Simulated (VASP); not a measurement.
# GaSi3P (an interface model) in VASP: single point with PBE

Aim: the single point of GaSi3P (an interface model) with PBE.

Everything below comes from runs of VASP 6.6.1. Logs are shortened: lines on timing, memory, paths and dates and some standing lists are left out, and cuts for length are marked.

**1. The cell of the first run**

The cell holds layers of an interface, 10 atoms: a = 3.868 Å, b = 3.868 Å, c = 27.418 Å, α = 90.00°, β = 90.00°, γ = 120.00°.

**2. Single point, PBE**

INCAR

```
ALGO     = Normal         # electronic algorithm
DIPOL    = 0.5 0.5 0.503
EDIFF    = 1E-6           # SCF threshold, eV
ENCUT    = 520            # plane-wave cutoff, eV
GGA      = PE             # functional
IDIPOL   = 3            
ISIF     = 2              # what is computed and relaxed
ISMEAR   = 0              # smearing method
LASPH    = T              # aspherical terms in the spheres
LCHARG   = F              # write CHGCAR
LDIPOL   = T            
LREAL    = F              # projectors in reciprocal space
LWAVE    = F              # write WAVECAR
NBANDS   = 41             # bands
NELM     = 100            # most SCF steps
PREC     = Accurate       # precision mode
SIGMA    = 0.05           # smearing width, eV
```

KPOINTS

```
k-points
0
Gamma
  9 9 1
```

POSCAR

```
GaSi3P
1.0
    3.8677060746      0.0000000000      0.0000000000
   -1.9338530373      3.3495317150      0.0000000000
    0.0000000000      0.0000000000     27.4180903893
Si P Ga
6 2 2
Direct
    0.1349362763      0.4676377767      0.2640382391
   -0.1983930997     -0.1990239684      0.2872400993
   -0.2006241396     -0.2001785294      0.3739656572
    0.4660227850      0.1331298221      0.4022004273
    0.4660516032      0.1329798358      0.4886491767
    0.1326947077      0.4662887707      0.5171667285
    1.1329863461      0.4663872395      0.6015609915
    0.4667643346      1.1334235411      0.7191041394
    0.4663269017      1.1330555007      0.6317642695
    0.8001406838      0.8001128096      0.7476049926
```

Potentials or basis: VASP PAW PBE potentials, release 64 (Si, P, Ga_d).

Launch:

```console
$ cat potpaw_PBE.64/Si/POTCAR potpaw_PBE.64/P/POTCAR potpaw_PBE.64/Ga_d/POTCAR > POTCAR
$ mpirun -np 1 vasp_std > vasp.out
```

OUTCAR:

```text
EDIFF = 1E-6
   ENCUT = 520
   GGA = PE
   ISIF = 2
   ISMEAR = 0
   LASPH = T
   LREAL = F
   NELM = 100
   PREC = Accurate

 ion  position               nearest neighbor table
   1  0.135  0.468  0.264-   2 2.32   2 2.32   2 2.32
   2  0.802  0.801  0.287-   1 2.32   1 2.32   1 2.32   3 2.38
   3  0.799  0.800  0.374-   4 2.36   4 2.36   4 2.36   2 2.38
   4  0.466  0.133  0.402-   3 2.36   3 2.36   3 2.36   5 2.37
   5  0.466  0.133  0.489-   6 2.37   6 2.37   6 2.37   4 2.37
   6  0.133  0.466  0.517-   7 2.31   5 2.37   5 2.37   5 2.37
   7  0.133  0.466  0.602-   6 2.31   9 2.38   9 2.38   9 2.38
   8  0.467  0.133  0.719-  10 2.37  10 2.37  10 2.37   9 2.39
   9  0.466  0.133  0.632-   7 2.38   7 2.38   7 2.38   8 2.39
  10  0.800  0.800  0.748-   8 2.37   8 2.37   8 2.37

  LATTYP: Found a hexagonal cell.
 ALAT       =     3.8677060746
 C/A-ratio  =     7.0889798398

  Lattice vectors:

 A1 = (   3.8677060746,   0.0000000000,   0.0000000000)
 A2 = (  -1.9338530373,   3.3495317150,   0.0000000000)
 A3 = (   0.0000000000,   0.0000000000,  27.4180903893)

Analysis of symmetry for initial positions (statically):
=====================================================================
 Subroutine PRICEL returns:
 Original cell was already a primitive cell.

 Routine SETGRP: Setting up the symmetry group for a
 hexagonal supercell.

 Subroutine GETGRP returns: Found  1 space group operations
 (whereof  1 operations were pure point group operations)
 out of a pool of 24 trial point group operations.

The static configuration has the point symmetry C_1 .

Analysis of symmetry for dynamics (positions and initial velocities):
=====================================================================
 Subroutine PRICEL returns:
 Original cell was already a primitive cell.

 Routine SETGRP: Setting up the symmetry group for a
 hexagonal supercell.

 Subroutine GETGRP returns: Found  1 space group operations
 (whereof  1 operations were pure point group operations)
 out of a pool of 24 trial point group operations.

The dynamic configuration has the point symmetry C_1 .

 Subroutine INISYM returns: Found  1 space group operations
 (whereof  1 operations are pure point group operations),
 and found     1 'primitive' translations

----------------------------------------------------------------------------------------

                                     Primitive cell

  volume of cell :     355.2015

  direct lattice vectors                    reciprocal lattice vectors
     3.867706075  0.000000000  0.000000000     0.258551188  0.149274598  0.000000000
    -1.933853037  3.349531715  0.000000000     0.000000000  0.298549196  0.000000000
     0.000000000  0.000000000 27.418090389     0.000000000  0.000000000  0.036472270

  length of vectors
     3.867706075  3.867706075 27.418090389     0.298549196  0.298549196  0.036472270

  position of ions in fractional coordinates (direct lattice)
     0.134936276  0.467637777  0.264038239
     0.801606900  0.800976032  0.287240099
     0.799375860  0.799821471  0.373965657
     0.466022785  0.133129822  0.402200427
     0.466051603  0.132979836  0.488649177
     0.132694708  0.466288771  0.517166729
     0.132986346  0.466387240  0.601560992
     0.466764335  0.133423541  0.719104139
     0.466326902  0.133055501  0.631764270
     0.800140684  0.800112810  0.747604993

  ion indices of the primitive-cell ions
   primitive index   ion index
                 1           1
                 2           2
                 3           3
                 4           4
                 5           5
                 6           6
                 7           7
                 8           8
                 9           9
                10          10

----------------------------------------------------------------------------------------

 KPOINTS: k-points

Automatic generation of k-mesh.
 Grid dimensions read from file:
 generate k-points for:    9    9    1

 Generating k-lattice:

  Cartesian coordinates                     Fractional coordinates (reciprocal lattice)
     0.028727910  0.016586066  0.000000000     0.111111111  0.000000000  0.000000000
     0.000000000  0.033172133  0.000000000     0.000000000  0.111111111  0.000000000
     0.000000000  0.000000000  0.036472270     0.000000000  0.000000000  1.000000000

  Length of vectors
     0.033172133  0.033172133  0.036472270

  Shift w.r.t. Gamma in fractional coordinates (k-lattice)
     0.000000000  0.000000000  0.000000000

 Subroutine IBZKPT returns following result:
 ===========================================

 Found     41 irreducible k-points:

 Following reciprocal coordinates:
            Coordinates               Weight
  0.000000  0.000000  0.000000      1.000000
  0.111111  0.000000  0.000000      2.000000
  0.000000  0.111111  0.000000      2.000000
 -0.111111  0.111111  0.000000      2.000000
  0.222222  0.000000  0.000000      2.000000
  0.000000  0.222222  0.000000      2.000000
[... 16 lines left out ...]
  0.333333  0.111111  0.000000      2.000000
 -0.111111  0.444444  0.000000      2.000000
 [... further k-points ...]
   k-points           NKPTS =     41   k-points in BZ     NKDIM =     41   number of bands    NBANDS=     41
   number of dos      NEDOS =    301   number of ions     NIONS =     10
   total plane-waves  NPLWV = 189000
   dimension x,y,z NGX =    30 NGY =   30 NGZ =  210
   dimension x,y,z NGXF=    60 NGYF=   60 NGZF=  420
   ions per type =               6   2   2
   NGX,Y,Z   is equivalent  to a cutoff of  12.89, 12.89, 12.73 a.u.
   NGXF,Y,Z  is equivalent  to a cutoff of  25.79, 25.79, 25.47 a.u.
 SYSTEM =  unknown system
   PREC   = accura    normal or accurate (medium, high low for compatibility)
   ISTART =      0    job   : 0-new  1-cont  2-samecut
   ICHARG =      2    charge: 1-file 2-atom 10-const
   ISPIN  =      1    spin polarized calculation?
   LNONCOLLINEAR =      F non collinear calculations
   LSORBIT =      F    spin-orbit coupling
   LASPH  =      T    aspherical Exc in radial PAW
   ENCUT  =  520.0 eV  38.22 Ry    6.18 a.u.   7.19  7.19 50.98*2*pi/ulx,y,z
   NELM   =    100;   NELMIN=  2; NELMDL= -5     # of ELM steps
   EDIFF  = 0.1E-05   stopping-criterion for ELM
   LREAL  =      F    real-space projection
   EDIFFG = 0.1E-04   stopping-criterion for IOM
   NSW    =      0    number of steps for IOM
   IBRION =     -1    ionic relax: 0-MD 1-quasi-New 2-CG
   NFREE  =      0    steps in history (QN), initial steepest desc. (CG)
   ISIF   =      2    stress and relaxation
   ISYM   =      2    0-nonsym 1-usesym 2-fastsym
   POTIM  = 0.5000    time-step for ionic-motion
   TEBEG  =    0.0;   TEEND  =   0.0 temperature during run
   PSTRESS=    0.0 pullay stress
   NELECT =      60.0000    total number of electrons
   NUPDOWN=      -1.0000    fix difference up-down
   EMIN   =  10.00;   EMAX   =-10.00  energy-range for DOS
   EFERMI =   0.00;   METHOD = LEGACY
   ISMEAR =     0;   SIGMA  =   0.05  broadening in eV -4-tet -1-fermi 0-gaus
   EFERMI_NEDOS =   21; number of points for ismear=-14 and -15
   IALGO  =     38    algorithm
   IMIX   =      4    mixing-type and parameters
     AMIX     =   0.40;   BMIX     =  1.00
     AMIX_MAG =   1.60;   BMIX_MAG =  1.00
  volume/ion in A,a.u.               =      35.52       239.70
  Fermi-wavevector in a.u.,A,eV,Ry     =   0.904969  1.710143 11.142746  0.818969
  Thomas-Fermi vector in A             =   2.028480
   LORBIT       =      0    0 simple, 1 ext, 2 COOP (PROOUT), +10 PAW based schemes
   GGA     = PE    functional components
   LHFCALC =     F    Hartree Fock is set to
   AEXX    =    0.0000 exact exchange contribution
   IVDW    =     0    specifies the selected vdW correction
   LEPSILON=     F    determine dielectric tensor
   LRPA    =     F    only Hartree local field effects (RPA)
 non-spin polarized calculation
 Gauss-broadening in eV      SIGMA  =   0.05
  energy-cutoff  :      520.00
  volume of cell :      355.20
 maximum number of plane-waves:      9615
 NGX is ok and might be reduce to    30

 dipolmoment           0.000000      0.000000      0.035642 electrons x Angstroem

 number of electron      60.0000002 magnetization

 dipolmoment           0.000000      0.000000     -0.053536 electrons x Angstroem

 Free energy of the ion-electron system (eV)
  ---------------------------------------------------
  ext. energy  EPLUGINS =         0.00000000
  ---------------------------------------------------
  free energy    TOTEN  =       -48.17901540 eV

  energy without entropy =      -48.16547452  energy(sigma->0) =      -48.17224496

 E-fermi :   1.5041     XC(G=0):  -6.0264

 val. band max:        1.4905903823   @ k =   0.1111   0.0000   0.0000
 cond. band min:       1.5071672084   @ k =   0.4444  -0.1111   0.0000
 fundamental gap:      0.0165768261
 Fermi energy:         1.5041057759

 k-point     1 :       0.0000    0.0000    0.0000
  band No.  band energies     occupation
      1     -14.0342      2.00000
      2     -13.9704      2.00000
      3     -13.9704      2.00000
      4     -13.8976      2.00000
      5     -13.8976      2.00000
      6     -13.7779      2.00000
[... 33 lines left out ...]
     40       4.4301      0.00000
     41       4.5007      0.00000

 k-point     2 :       0.1111    0.0000    0.0000
  band No.  band energies     occupation
      1     -14.0339      2.00000
      2     -13.9761      2.00000
      3     -13.9667      2.00000
      4     -13.8997      2.00000
      5     -13.8967      2.00000
      6     -13.7798      2.00000
[... 957 lines left out ...]
     40       5.0320      0.00000
     41       5.4819      0.00000

 k-point    24 :      -0.1111    0.4444    0.0000
  band No.  band energies     occupation
      1     -14.0510      2.00000
      2     -13.9934      2.00000
      3     -13.9490      2.00000
      4     -13.9104      2.00000
      5     -13.8862      2.00000
      6     -13.8039      2.00000
[... 33 lines left out ...]
     40       5.0308      0.00000
     41       5.4784      0.00000

 [... further k-points ...]

------------------------ aborting loop because EDIFF is reached ----------------------------------------

 vacuum level on the upper side and lower side of the slab       (xc-potential included)        -0.650         0.090

  FORCE on cell =-STRESS in cart. coord.  units (eV):
  Direction    XX          YY          ZZ          XY          YZ          ZX
  --------------------------------------------------------------------------------------
  -------------------------------------------------------------------------------------
  Total        1.7967591      1.7885890     -0.1283218      0.0049064      0.0048363      0.0032703
  in kB        8.1044898      8.0676377     -0.5788104      0.0221309      0.0218149      0.0147509
  external PRESSURE =       5.1977724 kB  Pullay stress =       0.0000000 kB

 VOLUME and BASIS-vectors are now :
 -----------------------------------------------------------------------------
  energy-cutoff  :      520.00
  volume of cell :      355.20
      direct lattice vectors                 reciprocal lattice vectors
     3.867706075  0.000000000  0.000000000     0.258551188  0.149274598  0.000000000
    -1.933853037  3.349531715  0.000000000     0.000000000  0.298549196  0.000000000
     0.000000000  0.000000000 27.418090389     0.000000000  0.000000000  0.036472270

 POSITION                                       TOTAL-FORCE (eV/Angst)
 -----------------------------------------------------------------------------------
     -0.38245      1.56637      7.23942        -0.000877     -0.000426      0.006306
      1.55141      2.68289      7.87558        -0.000727     -0.000639      0.000148
      1.54501      2.67903     10.25342         0.000881     -0.000115     -0.002768
      1.54499      0.44592     11.02757         0.000420      0.000399      0.002293
      1.54539      0.44542     13.39783        -0.000347     -0.000182     -0.001886
     -0.38851      1.56185     14.17972         0.001276      0.001087      0.008345
     -0.38757      1.56218     16.49365        -0.000368      0.000099     -0.014160
      1.54729      0.44691     19.71646         0.000407     -0.000086     -0.005519
      1.54631      0.44567     17.32177         0.000052      0.000180      0.000449
      1.54741      2.68000     20.49790        -0.000717     -0.000316      0.006793
 -----------------------------------------------------------------------------------
    total drift:                               -0.000056     -0.000056      0.001294

  FREE ENERGIE OF THE ION-ELECTRON SYSTEM (eV)
  ---------------------------------------------------
  free  energy   TOTEN  =       -48.1790154008 eV

  energy  without entropy=      -48.1654745217  energy(sigma->0) =      -48.17224496

 vacuum level on the upper side and lower side of the slab         5.178         5.940
```

Wall time 35 min (1 thread of Oxide Virtual Turin-like, shared host); peak memory 0.72 GiB.

Results:

```yaml
Free_energy: -48.1790 eV
Largest_force: 0.014 eV/Å
Band_gap_on_the_k_mesh: zero (bands 30 and 31 overlap by 0.28 eV)
```

Forces on the atoms (eV/Å):
```
Si  -0.001  0.000  0.006
Si  -0.001 -0.001  0.000
Si   0.001  0.000 -0.003
Si   0.000  0.000  0.002
Si   0.000  0.000 -0.002
Si   0.001  0.001  0.008
P    0.000  0.000 -0.014
P    0.000  0.000 -0.006
Ga   0.000  0.000  0.000
Ga  -0.001  0.000  0.007
```
